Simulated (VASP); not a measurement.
# ZnS2 (I4/mmm) in VASP: single point with PBE

Aim: the single point of ZnS2 with PBE.

Program: VASP 6.6.1. These are calculated values, not measurements. Logs are shortened: lines on timing, memory, paths and dates and some standing lists are left out, and cuts for length are marked.

## (1) The cell of the first run

Symmetry: I4/mmm, No. 139, tetragonal system. The conventional cell has a = 4.701 Å, b = 4.701 Å, c = 4.975 Å, α = 90.00°, β = 90.00°, γ = 90.00°. Within 3.5 Å of Zn (site symmetry 4/mmm) lie 8 S at 2.66 Å. Within 3.4 Å of S (site symmetry -4m2) lie 6 S at 2.49 to 3.32 Å and 4 Zn at 2.66 Å.

## (2) Single point, PBE

INCAR

```
  ALGO = Normal
  EDIFF = 1E-6
  ENCUT = 500
  GGA = PE
  GGA_COMPAT = F
  ISIF = 2
  ISMEAR = 0
  LASPH = T
  LCHARG = T
  LELF = T
  LREAL = F
  LVHAR = T
  LWAVE = F
  NBANDS = 19
  NELM = 120
  PREC = Accurate
  SIGMA = 0.1
```

KPOINTS

```
k-points
0
Gamma
  14 14 14
```

POSCAR

```
ZnS2
1.0
   -2.3503307507      2.3503307507      2.4876866714
    2.3503307507     -2.3503307507      2.4876866714
    2.3503307507      2.3503307507     -2.4876866714
Zn S
1 2
Direct
    0.5000000000      0.5000000000      0.0000000000
    0.2500000000      0.7500000000      0.5000000000
    0.7500000000      0.2500000000      0.5000000000
```

Potentials or basis: VASP PAW PBE potentials, release 64 (Zn, S).

Started as:

```sh
cat potpaw_PBE.64/Zn/POTCAR potpaw_PBE.64/S/POTCAR > POTCAR
mpirun -np 1 vasp_std > vasp.out
```

OUTCAR:

```text
EDIFF = 1E-6
   ENCUT = 500
   GGA = PE
   ISIF = 2
   ISMEAR = 0
   LASPH = T
   LREAL = F
   NELM = 120
   PREC = Accurate

 ion  position               nearest neighbor table
   1  0.500  0.500  0.000-   2 2.66   3 2.66   2 2.66   3 2.66   2 2.66   3 2.66   2 2.66   3 2.66

   2  0.250  0.750  0.500-   3 2.49   3 2.49   1 2.66   1 2.66   1 2.66   1 2.66
   3  0.750  0.250  0.500-   2 2.49   2 2.49   1 2.66   1 2.66   1 2.66   1 2.66

  LATTYP: Found a body centered tetragonal cell.
 ALAT       =     4.7006615014
 C/A-ratio  =     1.0584411027

  Lattice vectors:

 A1 = (  -2.3503307507,   2.3503307507,   2.4876866714)
 A2 = (   2.3503307507,  -2.3503307507,   2.4876866714)
 A3 = (   2.3503307507,   2.3503307507,  -2.4876866714)

Analysis of symmetry for initial positions (statically):
=====================================================================
 Subroutine PRICEL returns:
 Original cell was already a primitive cell.

 Routine SETGRP: Setting up the symmetry group for a
 body centered tetragonal supercell.

 Subroutine GETGRP returns: Found 16 space group operations
 (whereof 16 operations were pure point group operations)
 out of a pool of 16 trial point group operations.

The static configuration has the point symmetry D_4h.

Analysis of symmetry for dynamics (positions and initial velocities):
=====================================================================
 Subroutine PRICEL returns:
 Original cell was already a primitive cell.

 Routine SETGRP: Setting up the symmetry group for a
 body centered tetragonal supercell.

 Subroutine GETGRP returns: Found 16 space group operations
 (whereof 16 operations were pure point group operations)
 out of a pool of 16 trial point group operations.

The dynamic configuration has the point symmetry D_4h.

 Subroutine INISYM returns: Found 16 space group operations
 (whereof 16 operations are pure point group operations),
 and found     1 'primitive' translations

----------------------------------------------------------------------------------------

                                     Primitive cell

  volume of cell :      54.9685

  direct lattice vectors                    reciprocal lattice vectors
    -2.350330751  2.350330751  2.487686671     0.000000000  0.212736016  0.200989942
     2.350330751 -2.350330751  2.487686671     0.212736016  0.000000000  0.200989942
[... 85 lines left out ...]
   ENCUT  =  500.0 eV  36.75 Ry    6.06 a.u.   7.57  7.57  7.57*2*pi/ulx,y,z
   NELM   =    120;   NELMIN=  2; NELMDL= -5     # of ELM steps
   EDIFF  = 0.1E-05   stopping-criterion for ELM
   LREAL  =      F    real-space projection
   EDIFFG = 0.1E-04   stopping-criterion for IOM
   NSW    =      0    number of steps for IOM
   IBRION =     -1    ionic relax: 0-MD 1-quasi-New 2-CG
   NFREE  =      0    steps in history (QN), initial steepest desc. (CG)
   ISIF   =      2    stress and relaxation
   ISYM   =      2    0-nonsym 1-usesym 2-fastsym
   POTIM  = 0.5000    time-step for ionic-motion
   TEBEG  =    0.0;   TEEND  =   0.0 temperature during run
   PSTRESS=    0.0 pullay stress
   NELECT =      24.0000    total number of electrons
   NUPDOWN=      -1.0000    fix difference up-down
   EMIN   =  10.00;   EMAX   =-10.00  energy-range for DOS
   EFERMI =   0.00;   METHOD = LEGACY
   ISMEAR =     0;   SIGMA  =   0.10  broadening in eV -4-tet -1-fermi 0-gaus
   EFERMI_NEDOS =   21; number of points for ismear=-14 and -15
   IALGO  =     38    algorithm
   IMIX   =      4    mixing-type and parameters
     AMIX     =   0.40;   BMIX     =  1.00
     AMIX_MAG =   1.60;   BMIX_MAG =  1.00
  volume/ion in A,a.u.               =      18.32       123.65
  Fermi-wavevector in a.u.,A,eV,Ry     =   1.241959  2.346963 20.986482  1.542463
  Thomas-Fermi vector in A             =   2.376335
   LORBIT       =      0    0 simple, 1 ext, 2 COOP (PROOUT), +10 PAW based schemes
   GGA     = PE    functional components
   LHFCALC =     F    Hartree Fock is set to
   AEXX    =    0.0000 exact exchange contribution
   IVDW    =     0    specifies the selected vdW correction
   LEPSILON=     F    determine dielectric tensor
   LRPA    =     F    only Hartree local field effects (RPA)
 non-spin polarized calculation
 Gauss-broadening in eV      SIGMA  =   0.10
  energy-cutoff  :      500.00
  volume of cell :       54.97
 maximum number of plane-waves:      1433
   NGX = 15   NGY = 15   NGZ = 15

 number of electron      23.9999988 magnetization

 Free energy of the ion-electron system (eV)
  ---------------------------------------------------
  ext. energy  EPLUGINS =         0.00000000
  ---------------------------------------------------
  free energy    TOTEN  =        -9.00852614 eV

  energy without entropy =       -9.00253684  energy(sigma->0) =       -9.00553149

 E-fermi :   4.3279     XC(G=0): -10.1793

 val. band max:        4.3268914658   @ k =  -0.1429  -0.1429   0.1429
 cond. band min:       4.3289096689   @ k =  -0.4286   0.5000   0.3571
 fundamental gap:      0.0020182031
 Fermi energy:         4.3279463567

 k-point     1 :       0.0000    0.0000    0.0000
  band No.  band energies     occupation
      1     -10.8583      2.00000
      2      -5.6343      2.00000
      3      -3.1834      2.00000
      4      -2.7896      2.00000
      5      -2.7896      2.00000
      6      -2.5454      2.00000
[... 505 lines left out ...]
      6      -2.4913      2.00000
[... 11 lines left out ...]
     18      12.6520      0.00000
     19      14.9709      0.00000

 [... further k-points ...]

------------------------ aborting loop because EDIFF is reached ----------------------------------------

  FORCE on cell =-STRESS in cart. coord.  units (eV):
  Direction    XX          YY          ZZ          XY          YZ          ZX
  --------------------------------------------------------------------------------------
  -------------------------------------------------------------------------------------
  Total        0.0283647      0.0283647     -0.0212542      0.0000000      0.0000000      0.0000000
  in kB        0.8267514      0.8267514     -0.6195019      0.0000000      0.0000000      0.0000000
  external PRESSURE =       0.3446670 kB  Pullay stress =       0.0000000 kB

 VOLUME and BASIS-vectors are now :
 -----------------------------------------------------------------------------
  energy-cutoff  :      500.00
  volume of cell :       54.97
      direct lattice vectors                 reciprocal lattice vectors
    -2.350330751  2.350330751  2.487686671     0.000000000  0.212736016  0.200989942
     2.350330751 -2.350330751  2.487686671     0.212736016  0.000000000  0.200989942
     2.350330751  2.350330751 -2.487686671     0.212736016  0.212736016  0.000000000

 POSITION                                       TOTAL-FORCE (eV/Angst)
 -----------------------------------------------------------------------------------
      0.00000      0.00000      2.48769        -0.000000      0.000000     -0.000000
      2.35033     -0.00000      1.24384        -0.000000     -0.000000     -0.000000
     -0.00000      2.35033      1.24384         0.000000      0.000000      0.000000
 -----------------------------------------------------------------------------------
    total drift:                                0.000000     -0.000000      0.000000

  FREE ENERGIE OF THE ION-ELECTRON SYSTEM (eV)
  ---------------------------------------------------
  free  energy   TOTEN  =        -9.0085261370 eV

  energy  without entropy=       -9.0025368424  energy(sigma->0) =       -9.00553149
```

Run time: 5.8 min. Hardware: 1 thread of Intel Xeon 8259CL, shared host; peak memory 0.34 GiB.

What came out:

| Property | Result |
| --- | --- |
| Free energy | -9.0085 eV |
| Pressure | 0.0 GPa |
| Band gap on the k mesh | zero (bands 12 and 13 overlap by 2.18 eV) |
